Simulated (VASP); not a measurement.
# TaInS3 (I4/mcm) in VASP: further runs

The runs below take TaInS3 through single point, relaxation of cell and atoms, with PBE.

Program: VASP 6.6.1. These are calculated values, not measurements. Logs are shortened: lines on timing, memory, paths and dates and some standing lists are left out, and cuts for length are marked.

## Step 1: The cell of the first run

The structure is tetragonal, space group I4/mcm (No. 140). Conventional cell: a = 6.675 Å, b = 6.675 Å, c = 9.440 Å, α = 90.00°, β = 90.00°, γ = 90.00°. Ta (site symmetry 4/m) has 6 S at 2.36 to 2.38 Å within 3.1 Å. Within 4.1 Å of In (site symmetry -42m) lie 12 S at 3.10 to 3.59 Å and 8 Ta at 4.09 Å. S (site symmetry m2m) has 2 Ta at 2.38 Å and 2 In at 3.10 Å within 3.2 Å. Within 3.1 Å of S (site symmetry 422) lie 2 Ta at 2.36 Å.

## Step 2: Single point, PBE

Contents of INCAR:

```
ALGO = Normal ; EDIFF = 1E-6
ENCUT = 520 ; GGA = PE
ISIF = 2 ; ISMEAR = 0
LASPH = T ; LCHARG = F
LREAL = F ; LWAVE = F
NBANDS = 53 ; NELM = 60
PREC = Accurate ; SIGMA = 0.1
```

Contents of KPOINTS:

```
k-points
0
Gamma
  4 4 4
```

Contents of POSCAR:

```
TaInS3
1.0
   -3.3376479900      3.3376479900      4.7201470500
    3.3376479900     -3.3376479900      4.7201470500
    3.3376479900      3.3376479900     -4.7201470500
Ta In S
2 2 6
Direct
    0.5000000000      0.5000000000      0.0000000000
    0.0000000000      0.0000000000      0.0000000000
    0.7500000000      0.2500000000      0.5000000000
    0.2500000000      0.7500000000      0.5000000000
    0.2863496800      0.7863496800      0.0726993500
    0.7863496800      0.7136503200      0.5000000000
    0.7500000000      0.7500000000      0.0000000000
    0.7136503200      0.2136503200      0.9273006500
    0.2136503200      0.2863496800      0.5000000000
    0.2500000000      0.2500000000      0.0000000000
```

Potentials or basis: VASP PAW PBE potentials, release 64 (Ta_pv, In_d, S).

Launch:

```sh
$ cat potpaw_PBE.64/Ta_pv/POTCAR potpaw_PBE.64/In_d/POTCAR potpaw_PBE.64/S/POTCAR > POTCAR
$ mpirun -np 1 vasp_std > vasp.out
```

OUTCAR:

```text
EDIFF = 1E-6
   ENCUT = 520
   GGA = PE
   ISIF = 2
   ISMEAR = 0
   LASPH = T
   LREAL = F
   NELM = 60
   PREC = Accurate

 ion  position               nearest neighbor table
   1  0.500  0.500  0.000-   7 2.36  10 2.36   8 2.38   5 2.38   6 2.38   9 2.38
   2  0.000  0.000  0.000-   7 2.36  10 2.36   8 2.38   5 2.38   9 2.38   6 2.38
   3  0.750  0.250  0.500-   5 3.10   6 3.10   9 3.10   8 3.10   7 3.34  10 3.34   7 3.34  10 3.34

   4  0.250  0.750  0.500-   8 3.10   6 3.10   9 3.10   5 3.10   7 3.34  10 3.34  10 3.34   7 3.34

   5  0.286  0.786  0.073-   1 2.38   2 2.38   3 3.10   4 3.10
   6  0.786  0.714  0.500-   2 2.38   1 2.38   4 3.10   3 3.10
   7  0.750  0.750  0.000-   1 2.36   2 2.36   3 3.34   4 3.34   3 3.34   4 3.34
   8  0.714  0.214  0.927-   1 2.38   2 2.38   4 3.10   3 3.10
   9  0.214  0.286  0.500-   1 2.38   2 2.38   4 3.10   3 3.10
  10  0.250  0.250  0.000-   1 2.36   2 2.36   3 3.34   4 3.34   4 3.34   3 3.34

  LATTYP: Found a face centered cubic cell.
 ALAT       =     9.4402941039

  Lattice vectors:

 A1 = (   3.3376479900,  -3.3376479900,  -4.7201470500)
 A2 = (   3.3376479900,   3.3376479900,  -4.7201470500)
 A3 = (   6.6752959800,  -0.0000000000,   0.0000000000)

Analysis of symmetry for initial positions (statically):
=====================================================================
 Subroutine PRICEL returns:
 Original cell was already a primitive cell.

 Routine SETGRP: Setting up the symmetry group for a
 face centered cubic supercell.

 Subroutine GETGRP returns: Found 16 space group operations
 (whereof  8 operations were pure point group operations)
 out of a pool of 48 trial point group operations.

The static configuration has the point symmetry C_4h.
 The point group associated with its full space group is D_4h.

Analysis of symmetry for dynamics (positions and initial velocities):
=====================================================================
 Subroutine PRICEL returns:
 Original cell was already a primitive cell.

 Routine SETGRP: Setting up the symmetry group for a
 face centered cubic supercell.

 Subroutine GETGRP returns: Found 16 space group operations
 (whereof  8 operations were pure point group operations)
 out of a pool of 48 trial point group operations.

The dynamic configuration has the point symmetry C_4h.
 The point group associated with its full space group is D_4h.

 Subroutine INISYM returns: Found 16 space group operations
 (whereof  8 operations are pure point group operations),
 and found     1 'primitive' translations

----------------------------------------------------------------------------------------

                                     Primitive cell

  volume of cell :     210.3278

  direct lattice vectors                    reciprocal lattice vectors
    -3.337647990  3.337647990  4.720147050     0.000000000  0.149806091  0.105928903
     3.337647990 -3.337647990  4.720147050     0.149806091  0.000000000  0.105928903
     3.337647990  3.337647990 -4.720147050     0.149806091  0.149806091  0.000000000

  length of vectors
     6.675295977  6.675295977  6.675295977     0.183474242  0.183474242  0.211857806

  position of ions in fractional coordinates (direct lattice)
     0.500000000  0.500000000  0.000000000
     0.000000000  0.000000000  0.000000000
     0.750000000  0.250000000  0.500000000
     0.250000000  0.750000000  0.500000000
     0.286349680  0.786349680  0.072699350
     0.786349680  0.713650320  0.500000000
     0.750000000  0.750000000  0.000000000
     0.713650320  0.213650320  0.927300650
     0.213650320  0.286349680  0.500000000
     0.250000000  0.250000000  0.000000000

  ion indices of the primitive-cell ions
   primitive index   ion index
                 1           1
                 2           2
                 3           3
                 4           4
                 5           5
                 6           6
                 7           7
                 8           8
                 9           9
                10          10

----------------------------------------------------------------------------------------

 KPOINTS: k-points

Automatic generation of k-mesh.
 Grid dimensions read from file:
 generate k-points for:    4    4    4

 Generating k-lattice:

  Cartesian coordinates                     Fractional coordinates (reciprocal lattice)
     0.000000000  0.037451523  0.026482226     0.250000000  0.000000000  0.000000000
     0.037451523  0.000000000  0.026482226     0.000000000  0.250000000  0.000000000
     0.037451523  0.037451523  0.000000000     0.000000000  0.000000000  0.250000000

  Length of vectors
     0.045868561  0.045868561  0.052964452

  Shift w.r.t. Gamma in fractional coordinates (k-lattice)
     0.000000000  0.000000000  0.000000000

 Subroutine IBZKPT returns following result:
 ===========================================

 Found     13 irreducible k-points:

 Following reciprocal coordinates:
[... 54 lines left out ...]
  Fermi-wavevector in a.u.,A,eV,Ry     =   1.205598  2.278249 19.775602  1.453466
  Thomas-Fermi vector in A             =   2.341289
   LORBIT       =      0    0 simple, 1 ext, 2 COOP (PROOUT), +10 PAW based schemes
   GGA     = PE    functional components
   LHFCALC =     F    Hartree Fock is set to
   AEXX    =    0.0000 exact exchange contribution
   IVDW    =     0    specifies the selected vdW correction
   LEPSILON=     F    determine dielectric tensor
   LRPA    =     F    only Hartree local field effects (RPA)
 non-spin polarized calculation
 Gauss-broadening in eV      SIGMA  =   0.10
  energy-cutoff  :      520.00
  volume of cell :      210.33
 maximum number of plane-waves:      5769
 NGX is ok and might be reduce to    50

 number of electron      83.9999979 magnetization

 Free energy of the ion-electron system (eV)
  ---------------------------------------------------
  ext. energy  EPLUGINS =         0.00000000
  ---------------------------------------------------
  free energy    TOTEN  =       -59.11908033 eV

  energy without entropy =      -59.10129890  energy(sigma->0) =      -59.11018962

 E-fermi :   5.2392     XC(G=0): -10.2170

 val. band max:        5.2228220406   @ k =  -0.2500   0.2500   0.0000
 cond. band min:       5.2824613802   @ k =  -0.2500  -0.2500   0.2500
 fundamental gap:      0.0596393396
 Fermi energy:         5.2392105085

 k-point     1 :       0.0000    0.0000    0.0000
  band No.  band energies     occupation
      1     -29.9710      2.00000
      2     -29.9693      2.00000
      3     -29.9693      2.00000
      4     -29.9594      2.00000
      5     -29.9589      2.00000
      6     -29.9589      2.00000
[... 45 lines left out ...]
     52      10.8531      0.00000
     53      10.8586      0.00000

 k-point     2 :       0.2500   -0.0000    0.0000
  band No.  band energies     occupation
      1     -29.9693      2.00000
      2     -29.9678      2.00000
      3     -29.9678      2.00000
      4     -29.9612      2.00000
      5     -29.9605      2.00000
      6     -29.9604      2.00000
[... 45 lines left out ...]
     52      10.3452      0.00000
     53      10.6797      0.00000

 k-point     3 :       0.5000   -0.0000    0.0000
  band No.  band energies     occupation
      1     -29.9653      2.00000
      2     -29.9653      2.00000
      3     -29.9641      2.00000
      4     -29.9641      2.00000
      5     -29.9641      2.00000
      6     -29.9641      2.00000
[... 45 lines left out ...]
     52      10.1194      0.00000
     53      10.1655      0.00000
[... 449 lines left out ...]
 k-point    12 :       0.2500    0.2500    0.2500
  band No.  band energies     occupation
      1     -29.9698      2.00000
      2     -29.9698      2.00000
      3     -29.9653      2.00000
      4     -29.9653      2.00000
      5     -29.9585      2.00000
      6     -29.9585      2.00000
[... 45 lines left out ...]
     52       8.6922      0.00000
     53       9.0346      0.00000

 k-point    13 :       0.5000    0.5000    0.2500
  band No.  band energies     occupation
      1     -29.9715      2.00000
      2     -29.9697      2.00000
      3     -29.9641      2.00000
      4     -29.9641      2.00000
      5     -29.9590      2.00000
      6     -29.9585      2.00000
[... 45 lines left out ...]
     52       8.8591      0.00000
     53       8.9772      0.00000

------------------------ aborting loop because EDIFF is reached ----------------------------------------

  FORCE on cell =-STRESS in cart. coord.  units (eV):
  Direction    XX          YY          ZZ          XY          YZ          ZX
  --------------------------------------------------------------------------------------
  -------------------------------------------------------------------------------------
  Total        8.1117917      8.1117917     10.6495907      0.0000000      0.0000000      0.0000000
  in kB       61.7917923     61.7917923     81.1235443      0.0000000      0.0000000      0.0000000
  external PRESSURE =      68.2357096 kB  Pullay stress =       0.0000000 kB

 VOLUME and BASIS-vectors are now :
 -----------------------------------------------------------------------------
  energy-cutoff  :      520.00
  volume of cell :      210.33
      direct lattice vectors                 reciprocal lattice vectors
    -3.337647990  3.337647990  4.720147050     0.000000000  0.149806091  0.105928903
     3.337647990 -3.337647990  4.720147050     0.149806091  0.000000000  0.105928903
     3.337647990  3.337647990 -4.720147050     0.149806091  0.149806091  0.000000000

 POSITION                                       TOTAL-FORCE (eV/Angst)
 -----------------------------------------------------------------------------------
      0.00000      0.00000      4.72015        -0.000000     -0.000000     -0.000000
      0.00000      0.00000      0.00000        -0.000000     -0.000000     -0.000000
      0.00000      3.33765      2.36007        -0.000000     -0.000000     -0.000000
      3.33765      0.00000      2.36007        -0.000000     -0.000000     -0.000000
      1.91147     -1.42618      4.72015         0.294723      0.294723      0.000000
      1.42618      1.91147      4.72015        -0.294723      0.294723      0.000000
      0.00000      0.00000      7.08022        -0.000000     -0.000000     -0.000000
      1.42618      4.76383     -0.00000        -0.294723     -0.294723     -0.000000
      1.91147      1.42618      0.00000         0.294723     -0.294723     -0.000000
      0.00000      0.00000      2.36007        -0.000000     -0.000000     -0.000000
 -----------------------------------------------------------------------------------
    total drift:                               -0.000000      0.000000     -0.000000

  FREE ENERGIE OF THE ION-ELECTRON SYSTEM (eV)
  ---------------------------------------------------
  free  energy   TOTEN  =       -59.1190803252 eV

  energy  without entropy=      -59.1012989048  energy(sigma->0) =      -59.11018962
```

Run time: 2 min. Hardware: 1 thread of Intel Xeon 6975P-C (Granite Rapids), shared host; peak memory 0.41 GiB.

What came out:

| Item | Value |
| --- | --- |
| Free energy | -59.1191 eV |
| Pressure | 6.8 GPa |
| Largest force | 0.417 eV/Å |
| Band gap on the k mesh | zero (bands 42 and 43 overlap by 0.19 eV) |

Forces in eV/Å, atoms in the order of the input:
```
Ta   0.000  0.000  0.000
Ta   0.000  0.000  0.000
In   0.000  0.000  0.000
In   0.000  0.000  0.000
S    0.295  0.295  0.000
S   -0.295  0.295  0.000
S    0.000  0.000  0.000
S   -0.295 -0.295  0.000
S    0.295 -0.295  0.000
S    0.000  0.000  0.000
```

Caveat: the cell stands under pressure; spin-orbit coupling is left out, which moves the levels of the heavy elements.

## Step 3: Single point, PBE

This run uses another cell than the first one, of 21.77 Å³/atom.

Contents of INCAR:

```
SYSTEM = TaInS3
PREC = Accurate ; ENCUT = 520
EDIFF = 1E-6 ; ISMEAR = 0
SIGMA = 0.1 ; LREAL = .False.
LASPH = .True. ; NELM = 100
ALGO = Normal ; ISIF = 2
LWAVE = .False. ; LCHARG = .False.
GGA = PE ; NBANDS = 53
```

Contents of KPOINTS:

```
Automatic mesh
0
Gamma
  4 4 4
  0 0 0
```

Contents of POSCAR:

```
TaInS3
1.0
   -3.3191495938      3.3191495938      4.9397439207
    3.3191495938     -3.3191495938      4.9397439207
    3.3191495938      3.3191495938     -4.9397439207
Ta In S
2 2 6
Direct
    0.5000000000      0.5000000000      0.0000000000
    0.0000000000      0.0000000000      0.0000000000
    0.7500000000      0.2500000000      0.5000000000
    0.2500000000      0.7500000000      0.5000000000
    0.3178031042      0.8178031042      0.1356062084
    0.8178031042      0.6821968958      0.5000000000
    0.7500000000      0.7500000000      0.0000000000
    0.6821968958      0.1821968958      0.8643937916
    0.1821968958      0.3178031042      0.5000000000
    0.2500000000      0.2500000000      0.0000000000
```

Potentials or basis: VASP PAW PBE potentials, release 64 (Ta_pv, In_d, S).

Launch:

```sh
$ cat potpaw_PBE.64/Ta_pv/POTCAR potpaw_PBE.64/In_d/POTCAR potpaw_PBE.64/S/POTCAR > POTCAR
$ mpirun -np 1 vasp_std > vasp.out
```

Wall time 2.6 min (1 thread of Intel Xeon 6975P-C (Granite Rapids), shared host); peak memory 0.47 GiB.

Results (log left out):

| Property | Result |
| --- | --- |
| Free energy | -59.6550 eV |
| Pressure | 0.0 GPa |
| Largest force | 0.038 eV/Å |
| Band gap on the k mesh | zero (bands 42 and 43 overlap by 0.26 eV) |

Forces in eV/Å, atoms in the order of the input:
```
Ta   0.000  0.000  0.000
Ta   0.000  0.000  0.000
In   0.000  0.000  0.000
In   0.000  0.000  0.000
S    0.027  0.027  0.000
S   -0.027  0.027  0.000
S    0.000  0.000  0.000
S   -0.027 -0.027  0.000
S    0.027 -0.027  0.000
S    0.000  0.000  0.000
```

Stress tensor (GPa, compression positive):
```
 0.20  0.00  0.00
 0.00  0.20  0.00
 0.00  0.00 -0.39
```

Levels at points of the mesh, in eV from the Fermi level:
```csv
k point,band 40,band 41,band 42,band 43,band 44,band 45
"(0.00, 0.00, 0.00)",-0.71,-0.71,-0.18,-0.17,0.16,0.16
"(0.50, 0.00, 0.00)",-1.29,-0.61,-0.61,1.13,1.13,1.50
"(0.50, 0.50, 0.00)",-1.03,-0.36,-0.36,0.53,1.24,1.38
"(0.50, 0.50, 0.50)",-0.72,-0.72,-0.16,0.56,1.23,1.75
```

Caveat: spin-orbit coupling is left out, which moves the levels of the heavy elements.

## Step 4: Relaxation of cell and atoms, PBE

Contents of INCAR:

```
SYSTEM = TaInS3
  PREC = Accurate
  ENCUT = 600
  EDIFF = 1E-6
  ISMEAR = 0
  SIGMA = 0.1
  LREAL = .False.
  LASPH = .True.
  NELM = 80
  ALGO = Normal
  ISIF = 3
  LWAVE = .False.
  LCHARG = .False.
  GGA = PE
  IBRION = 2
  NSW = 90
  EDIFFG = -0.04
```

KPOINTS is that of step 3.

Contents of POSCAR:

```
TaInS3
1.0
   -3.3376479900      3.3376479900      4.7201470500
    3.3376479900     -3.3376479900      4.7201470500
    3.3376479900      3.3376479900     -4.7201470500
Ta In S
2 2 6
Direct
    0.5000000000      0.5000000000      0.0000000000
    0.0000000000      0.0000000000      0.0000000000
    0.7500000000      0.2500000000      0.5000000000
    0.2500000000      0.7500000000      0.5000000000
    0.2863496800      0.7863496800      0.0726993500
    0.7863496800      0.7136503200      0.5000000000
    0.7500000000      0.7500000000      0.0000000000
    0.7136503200      0.2136503200      0.9273006500
    0.2136503200      0.2863496800      0.5000000000
    0.2500000000      0.2500000000      0.0000000000
```

Launch:

```sh
$ cat potpaw_PBE.64/Ta_pv/POTCAR potpaw_PBE.64/In_d/POTCAR potpaw_PBE.64/S/POTCAR > POTCAR
$ mpirun -np 1 vasp_std > vasp.out
```

Run time: 28 min. Hardware: 1 thread of Intel Xeon 6975P-C (Granite Rapids), shared host; peak memory 0.55 GiB.

Results (log left out):

```yaml
Free_energy: -59.6554 eV
Relaxed_volume: 21.67 Å³/atom
Relaxed_cell: a = 6.804 Å, b = 6.804 Å, c = 6.804 Å, α = 121.72°, β = 121.72°, γ = 87.05°
Space_group_after_relaxing_to_0.1_Å: I4/mcm (No. 140)
Energy_gained_by_relaxing: 53.4 meV/atom
Ionic_steps: 19
Pressure_after_relaxing: 0.2 GPa
Largest_force_after_relaxing: 0.014 eV/Å
Band_gap_on_the_k_mesh: zero (bands 42 and 43 overlap by 0.27 eV)
```

Forces on the atoms (eV/Å):
```
Ta   0.000  0.000  0.000
Ta   0.000  0.000  0.000
In   0.000  0.000  0.000
In   0.000  0.000  0.000
S   -0.010 -0.010  0.000
S    0.010 -0.010  0.000
S    0.000  0.000  0.000
S    0.010  0.010  0.000
S   -0.010  0.010  0.000
S    0.000  0.000  0.000
```

Stress tensor (GPa, compression positive):
```
 0.30  0.00  0.00
 0.00  0.30  0.00
 0.00  0.00 -0.04
```

Step by step:
```csv
step,energy change (eV),largest force (eV/Å),pressure (GPa),volume (Å³)
1,0.0000,0.4166,6.86,210.33
2,-0.1091,0.0957,-4.64,238.95
3,-0.3161,0.2299,-0.19,225.43
4,-0.3161,0.2334,-0.07,225.12
5,-0.3277,0.2429,-0.04,224.82
6,-0.3561,0.2743,0.05,223.93
7,-0.3896,0.3298,0.29,222.08
8,-0.3487,0.3757,0.99,218.16
9,-0.3914,0.3498,0.45,221.18
10,-0.3961,0.3444,0.42,221.16
11,-0.4097,0.3299,0.30,221.09
12,-0.4345,0.2942,0.07,220.96
13,-0.4715,0.2001,-0.42,220.70
14,-0.4730,0.0804,-1.43,220.15
15,-0.4862,0.0815,-0.90,220.44
16,-0.5077,0.0637,-0.51,219.12
17,-0.5298,0.0285,0.38,216.35
18,-0.5304,0.0217,0.58,215.80
19,-0.5344,0.0143,0.18,216.67
```

Final structure:
```cif
data_structure
_symmetry_space_group_name_H-M 'P 1'
_symmetry_Int_Tables_number 1
_cell_length_a 6.8043
_cell_length_b 6.8043
_cell_length_c 6.8043
_cell_angle_alpha 121.716
_cell_angle_beta 121.716
_cell_angle_gamma 87.052
_cell_volume 216.67
loop_
_atom_site_label
_atom_site_type_symbol
_atom_site_fract_x
_atom_site_fract_y
_atom_site_fract_z
_atom_site_occupancy
Ta1 Ta 0.50000 0.50000 0.00000 1
Ta2 Ta 0.00000 0.00000 0.00000 1
In1 In 0.75000 0.25000 0.50000 1
In2 In 0.25000 0.75000 0.50000 1
S1 S 0.32030 0.82030 0.14060 1
S2 S 0.82030 0.67970 0.50000 1
S3 S 0.75000 0.75000 0.00000 1
S4 S 0.67970 0.17970 0.85940 1
S5 S 0.17970 0.32030 0.50000 1
S6 S 0.25000 0.25000 0.00000 1
```

Levels at points of the mesh, in eV from the Fermi level:
| k point | band 39 | band 40 | band 41 | band 42 | band 43 | band 44 | band 45 | band 46 |
| --- | --- | --- | --- | --- | --- | --- | --- | --- |
| (0.00, 0.00, 0.00) | -0.95 | -0.71 | -0.71 | -0.16 | -0.13 | 0.15 | 0.15 | 0.91 |
| (0.50, 0.00, 0.00) | -1.32 | -1.32 | -0.63 | -0.63 | 1.11 | 1.11 | 1.49 | 1.49 |
| (0.50, 0.50, 0.00) | -1.10 | -1.07 | -0.38 | -0.37 | 0.52 | 1.20 | 1.34 | 1.79 |
| (0.50, 0.50, 0.50) | -1.52 | -0.72 | -0.72 | -0.15 | 0.59 | 1.16 | 1.70 | 1.70 |

Caveat: spin-orbit coupling is left out, which moves the levels of the heavy elements.

## Step 5: Summary

| task | cell | cutoff (eV) | gap on the mesh (eV) | pressure (GPa) | largest force (eV/Å) |
| --- | --- | --- | --- | --- | --- |
| single point | a = 6.675 Å, angles 120.0, 120.0, 90.0°, 10 atoms, atomic positions A | 520 | none | 6.8 | 0.42 |
| single point | a = 6.814 Å, angles 121.7, 121.7, 87.1°, 10 atoms, atomic positions B | 520 | none | 0.0 | 0.04 |
| relaxation of cell and atoms | relaxed from a = 6.675 Å, angles 120.0, 120.0, 90.0°, 10 atoms, atomic positions A | 600 | none | 0.2 | 0.01 |

Alike in all rows: level PBE; potentials or basis VASP PAW PBE potentials, release 64 (Ta_pv, In_d, S); no spin polarisation; k mesh 4 × 4 × 4; smearing gaussian 0.1 eV.

Caveats: spin-orbit coupling is left out, which moves the levels of the heavy elements; the cell stands under pressure (at least some runs).

Absolute energies hang on the potentials; compare differences alone.

The gap in the log of VASP goes by the Fermi energy; the results here count the filled bands.